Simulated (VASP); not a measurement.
# WSe2 in VASP: single point with PBEsol+D3(BJ)

Aim: the single point of WSe2 with PBEsol+D3(BJ).

Everything below comes from runs of VASP 6.6.1. Logs are shortened: lines on timing, memory, paths and dates and some standing lists are left out, and cuts for length are marked.

### Step 1. The cell of the first run

The cell holds a slab with vacuum, 3 atoms: a = 3.274 Å, b = 3.274 Å, c = 24.680 Å, α = 90.00°, β = 90.00°, γ = 120.00°.

### Step 2. Single point, PBEsol+D3(BJ)

Contents of INCAR:

```
SYSTEM = WSe2
PREC = Accurate ; ENCUT = 400
EDIFF = 1E-6 ; ISMEAR = 0
SIGMA = 0.04 ; LREAL = .FALSE.
LASPH = .TRUE. ; NELM = 120
ALGO = Normal ; ISIF = 2
LWAVE = .FALSE. ; LCHARG = .FALSE.
LDIPOL = .TRUE. ; IDIPOL = 3
DIPOL = 0.5 0.5 0.383 ; GGA = PS
IVDW = 12 ; NBANDS = 20
GGA_COMPAT = .FALSE. ; NELMDL = -8
```

Contents of KPOINTS:

```
regular mesh
0
G
  12 12 1
  0 0 0
```

Contents of POSCAR:

```
WSe2
1.0
    3.2742289467      0.0000000000      0.0000000000
   -1.6371144734      2.8355654456      0.0000000000
    0.0000000000      0.0000000000     24.6800000000
Se W
2 1
Direct
    0.6666666667      0.3333333333      0.3154029090
    0.6666666667      0.3333333333      0.4503512842
    0.3333333333      0.6666666667      0.3830731328
```

Potentials or basis: VASP PAW PBE potentials, release 64 (Se, W_sv).

Run with:

```sh
$ cat potpaw_PBE.64/Se/POTCAR potpaw_PBE.64/W_sv/POTCAR > POTCAR
$ mpirun -np 1 vasp_std > vasp.out
```

OUTCAR:

```text
SYSTEM = WSe2
   PREC = Accurate
   ENCUT = 400
   EDIFF = 1E-6
   ISMEAR = 0
   LREAL = .FALSE.
   LASPH = .TRUE.
   NELM = 120
   ISIF = 2
   GGA = PS
   IVDW = 12
   NELMDL = -8
 IVDW          = 12

 ion  position               nearest neighbor table
   1  0.667  0.333  0.315-   3 2.52   3 2.52   3 2.52
   2  0.667  0.333  0.450-   3 2.52   3 2.52   3 2.52
   3  0.333  0.667  0.383-   2 2.52   2 2.52   2 2.52   1 2.52   1 2.52   1 2.52

  LATTYP: Found a hexagonal cell.
 ALAT       =     3.2742289467
 C/A-ratio  =     7.5376524983

  Lattice vectors:

 A1 = (   3.2742289467,   0.0000000000,   0.0000000000)
 A2 = (  -1.6371144734,   2.8355654456,   0.0000000000)
 A3 = (   0.0000000000,   0.0000000000,  24.6800000000)

Analysis of symmetry for initial positions (statically):
=====================================================================
 Subroutine PRICEL returns:
 Original cell was already a primitive cell.

 Routine SETGRP: Setting up the symmetry group for a
 hexagonal supercell.

 Subroutine GETGRP returns: Found  6 space group operations
 (whereof  6 operations were pure point group operations)
 out of a pool of 24 trial point group operations.

The static configuration has the point symmetry C_3v.

Analysis of symmetry for dynamics (positions and initial velocities):
=====================================================================
 Subroutine PRICEL returns:
 Original cell was already a primitive cell.

 Routine SETGRP: Setting up the symmetry group for a
 hexagonal supercell.

 Subroutine GETGRP returns: Found  6 space group operations
 (whereof  6 operations were pure point group operations)
 out of a pool of 24 trial point group operations.

The dynamic configuration has the point symmetry C_3v.

 Subroutine INISYM returns: Found  6 space group operations
 (whereof  6 operations are pure point group operations),
 and found     1 'primitive' translations

----------------------------------------------------------------------------------------

                                     Primitive cell

  volume of cell :     229.1363

  direct lattice vectors                    reciprocal lattice vectors
     3.274228947  0.000000000  0.000000000     0.305415417  0.176331673  0.000000000
    -1.637114473  2.835565446  0.000000000     0.000000000  0.352663347  0.000000000
     0.000000000  0.000000000 24.680000000     0.000000000  0.000000000  0.040518639

  length of vectors
     3.274228947  3.274228947 24.680000000     0.352663347  0.352663347  0.040518639

  position of ions in fractional coordinates (direct lattice)
     0.666666667  0.333333333  0.315402909
     0.666666667  0.333333333  0.450351284
     0.333333333  0.666666667  0.383073133

  ion indices of the primitive-cell ions
   primitive index   ion index
                 1           1
                 2           2
                 3           3

----------------------------------------------------------------------------------------

 KPOINTS: regular mesh

Automatic generation of k-mesh.
 Grid dimensions read from file:
 generate k-points for:   12   12    1

 Generating k-lattice:

  Cartesian coordinates                     Fractional coordinates (reciprocal lattice)
     0.025451285  0.014694306  0.000000000     0.083333333  0.000000000  0.000000000
     0.000000000  0.029388612  0.000000000     0.000000000  0.083333333  0.000000000
     0.000000000  0.000000000  0.040518639     0.000000000  0.000000000  1.000000000

  Length of vectors
     0.029388612  0.029388612  0.040518639

  Shift w.r.t. Gamma in fractional coordinates (k-lattice)
     0.000000000  0.000000000  0.000000000

 Subroutine IBZKPT returns following result:
 ===========================================

 Found     19 irreducible k-points:

 Following reciprocal coordinates:
            Coordinates               Weight
  0.000000  0.000000  0.000000      1.000000
  0.083333  0.000000  0.000000      6.000000
  0.166667 -0.000000  0.000000      6.000000
  0.250000  0.000000  0.000000      6.000000
  0.333333  0.000000  0.000000      6.000000
  0.416667  0.000000  0.000000      6.000000
[... 11 lines left out ...]
  0.333333  0.250000  0.000000     12.000000
  0.333333  0.333333  0.000000      2.000000
   k-points           NKPTS =     19   k-points in BZ     NKDIM =     19   number of bands    NBANDS=     20
   number of dos      NEDOS =    301   number of ions     NIONS =      3
   total plane-waves  NPLWV =  93312
   dimension x,y,z NGX =    24 NGY =   24 NGZ =  162
   dimension x,y,z NGXF=    48 NGYF=   48 NGZF=  324
   ions per type =               2   1
   NGX,Y,Z   is equivalent  to a cutoff of  12.19, 12.19, 10.91 a.u.
   NGXF,Y,Z  is equivalent  to a cutoff of  24.37, 24.37, 21.82 a.u.
 SYSTEM =  WSe2
   PREC   = accura    normal or accurate (medium, high low for compatibility)
   ISTART =      0    job   : 0-new  1-cont  2-samecut
   ICHARG =      2    charge: 1-file 2-atom 10-const
   ISPIN  =      1    spin polarized calculation?
   LNONCOLLINEAR =      F non collinear calculations
   LSORBIT =      F    spin-orbit coupling
   LASPH  =      T    aspherical Exc in radial PAW
   ENCUT  =  400.0 eV  29.40 Ry    5.42 a.u.   5.34  5.34 40.25*2*pi/ulx,y,z
   NELM   =    120;   NELMIN=  2; NELMDL= -8     # of ELM steps
   EDIFF  = 0.1E-05   stopping-criterion for ELM
   LREAL  =      F    real-space projection
   EDIFFG = 0.1E-04   stopping-criterion for IOM
   NSW    =      0    number of steps for IOM
   IBRION =     -1    ionic relax: 0-MD 1-quasi-New 2-CG
   NFREE  =      0    steps in history (QN), initial steepest desc. (CG)
   ISIF   =      2    stress and relaxation
   ISYM   =      2    0-nonsym 1-usesym 2-fastsym
   POTIM  = 0.5000    time-step for ionic-motion
   TEBEG  =    0.0;   TEEND  =   0.0 temperature during run
   PSTRESS=    0.0 pullay stress
   NELECT =      26.0000    total number of electrons
   NUPDOWN=      -1.0000    fix difference up-down
   EMIN   =  10.00;   EMAX   =-10.00  energy-range for DOS
   EFERMI =   0.00;   METHOD = LEGACY
   ISMEAR =     0;   SIGMA  =   0.04  broadening in eV -4-tet -1-fermi 0-gaus
   EFERMI_NEDOS =   21; number of points for ismear=-14 and -15
   IALGO  =     38    algorithm
   IMIX   =      4    mixing-type and parameters
     AMIX     =   0.40;   BMIX     =  1.00
     AMIX_MAG =   1.60;   BMIX_MAG =  1.00
  volume/ion in A,a.u.               =      76.38       515.43
  Fermi-wavevector in a.u.,A,eV,Ry     =   0.792565  1.497730  8.546617  0.628159
  Thomas-Fermi vector in A             =   1.898328
   LORBIT       =      0    0 simple, 1 ext, 2 COOP (PROOUT), +10 PAW based schemes
   GGA     = PS    functional components
   LHFCALC =     F    Hartree Fock is set to
   AEXX    =    0.0000 exact exchange contribution
   IVDW    =    12    specifies the selected vdW correction
   LEPSILON=     F    determine dielectric tensor
   LRPA    =     F    only Hartree local field effects (RPA)
 non-spin polarized calculation
 Gauss-broadening in eV      SIGMA  =   0.04
  energy-cutoff  :      400.00
  volume of cell :      229.14
 maximum number of plane-waves:      4245
 NGX is ok and might be reduce to    24
   NGX = 11   NGY = 11   NGZ = 81

 dipolmoment           0.000000      0.000000     -0.000000 electrons x Angstroem

 number of electron      25.9999996 magnetization

 dipolmoment           0.000000      0.000000      0.000468 electrons x Angstroem

 Free energy of the ion-electron system (eV)
  ---------------------------------------------------
  ext. energy  EPLUGINS =         0.00000000
  ---------------------------------------------------
  free energy    TOTEN  =       -23.23240311 eV

  energy without entropy =      -23.23240311  energy(sigma->0) =      -23.23240311

 E-fermi :  -2.0360     XC(G=0):  -3.2804

 val. band max:       -2.2442173612   @ k =   0.3333   0.3333   0.0000
 cond. band min:      -0.5845413687   @ k =   0.3333   0.3333   0.0000
 fundamental gap:      1.6596759925
 Fermi energy:        -2.0360349916

 k-point     1 :       0.0000    0.0000    0.0000
  band No.  band energies     occupation
      1     -76.1826      2.00000
      2     -40.4472      2.00000
      3     -40.3024      2.00000
      4     -40.3024      2.00000
      5     -17.1498      2.00000
      6     -15.8262      2.00000
[... 12 lines left out ...]
     19       2.6185      0.00000
     20       2.9504      0.00000

 k-point     2 :       0.0833    0.0000    0.0000
  band No.  band energies     occupation
      1     -76.1819      2.00000
      2     -40.4440      2.00000
      3     -40.3193      2.00000
      4     -40.3063      2.00000
      5     -17.0417      2.00000
      6     -15.7728      2.00000
[... 12 lines left out ...]
     19       2.7581      0.00000
     20       3.1638      0.00000

 k-point     3 :       0.1667   -0.0000    0.0000
  band No.  band energies     occupation
      1     -76.1798      2.00000
      2     -40.4351      2.00000
      3     -40.3653      2.00000
      4     -40.3171      2.00000
      5     -16.7316      2.00000
      6     -15.6201      2.00000
[... 12 lines left out ...]
     19       3.1527      0.00000
     20       3.5994      0.00000

 k-point     4 :       0.2500    0.0000    0.0000
  band No.  band energies     occupation
      1     -76.1770      2.00000
      2     -40.4275      2.00000
      3     -40.4229      2.00000
      4     -40.3318      2.00000
      5     -16.2644      2.00000
      6     -15.3925      2.00000
[... 314 lines left out ...]
 k-point    18 :       0.3333    0.2500    0.0000
  band No.  band energies     occupation
      1     -76.1704      2.00000
      2     -40.5073      2.00000
      3     -40.4324      2.00000
      4     -40.3940      2.00000
      5     -14.8536      2.00000
      6     -14.7100      2.00000
[... 12 lines left out ...]
     19       4.9269      0.00000
     20       6.2410      0.00000

 k-point    19 :       0.3333    0.3333    0.0000
  band No.  band energies     occupation
      1     -76.1700      2.00000
      2     -40.4882      2.00000
      3     -40.4619      2.00000
      4     -40.3924      2.00000
      5     -14.7606      2.00000
      6     -14.6605      2.00000
[... 12 lines left out ...]
     19       4.2792      0.00000
     20       6.4857      0.00000

------------------------ aborting loop because EDIFF is reached ----------------------------------------

 vacuum level on the upper side and lower side of the slab       (xc-potential included)        -0.006        -0.015

 Edisp (eV)   -0.85964

 E8    (eV) :    -0.5995

  FORCE on cell =-STRESS in cart. coord.  units (eV):
  Direction    XX          YY          ZZ          XY          YZ          ZX
  --------------------------------------------------------------------------------------
  -------------------------------------------------------------------------------------
  Total      -0.73060    -0.73060     0.32787     0.00000    -0.00000     0.00000
  in kB      -5.10855    -5.10855     2.29254     0.00000    -0.00000     0.00000
  external pressure =       -2.64 kB  Pullay stress =        0.00 kB

 VOLUME and BASIS-vectors are now :
 -----------------------------------------------------------------------------
  energy-cutoff  :      400.00
  volume of cell :      229.14
      direct lattice vectors                 reciprocal lattice vectors
     3.274228947  0.000000000  0.000000000     0.305415417  0.176331673  0.000000000
    -1.637114473  2.835565446  0.000000000     0.000000000  0.352663347  0.000000000
     0.000000000  0.000000000 24.680000000     0.000000000  0.000000000  0.040518639

 POSITION                                       TOTAL-FORCE (eV/Angst)
 -----------------------------------------------------------------------------------
      1.63711      0.94519      7.78414        -0.000000     -0.000000     -0.034221
      1.63711      0.94519     11.11467        -0.000000      0.000000      0.181124
     -0.00000      1.89038      9.45424         0.000000     -0.000000     -0.146902
 -----------------------------------------------------------------------------------
    total drift:                                0.000000     -0.000000      0.000004

  FREE ENERGIE OF THE ION-ELECTRON SYSTEM (eV)
  ---------------------------------------------------
  free  energy   TOTEN  =       -24.0920385618 eV

  energy  without entropy=      -24.0920385618  energy(sigma->0) =      -24.09203856

 vacuum level on the upper side and lower side of the slab         2.900         2.890
```

Wall time 88 s (1 thread of Intel Xeon Platinum 8375C at 2.90GHz (Ice Lake), shared host); peak memory 0.3 GiB.

Results:

```yaml
Free_energy: -24.0920 eV
Largest_force: 0.181 eV/Å
Band_gap_on_the_k_mesh: 1.66 eV
Dispersion_energy_per_atom: -0.287 eV
```

Forces on the atoms (eV/Å):
```
Se   0.000  0.000 -0.034
Se   0.000  0.000  0.181
W    0.000  0.000 -0.147
```

Levels at points of the mesh, in eV from the valence-band top:
| k point | band 10 | band 11 | band 12 | band 13 | band 14 | band 15 | band 16 | band 17 |
| --- | --- | --- | --- | --- | --- | --- | --- | --- |
| (0.00, 0.00, 0.00) | -2.21 | -1.20 | -1.20 | -0.37 | 3.06 | 3.06 | 3.27 | 3.27 |
| (0.50, 0.00, 0.00) | -3.03 | -2.15 | -1.02 | -0.87 | 2.51 | 2.86 | 3.78 | 4.45 |

Caveat: the PAW data sets were made with another functional, which shifts forces and pressure a little; spin-orbit coupling is left out, which moves the levels of the heavy elements.
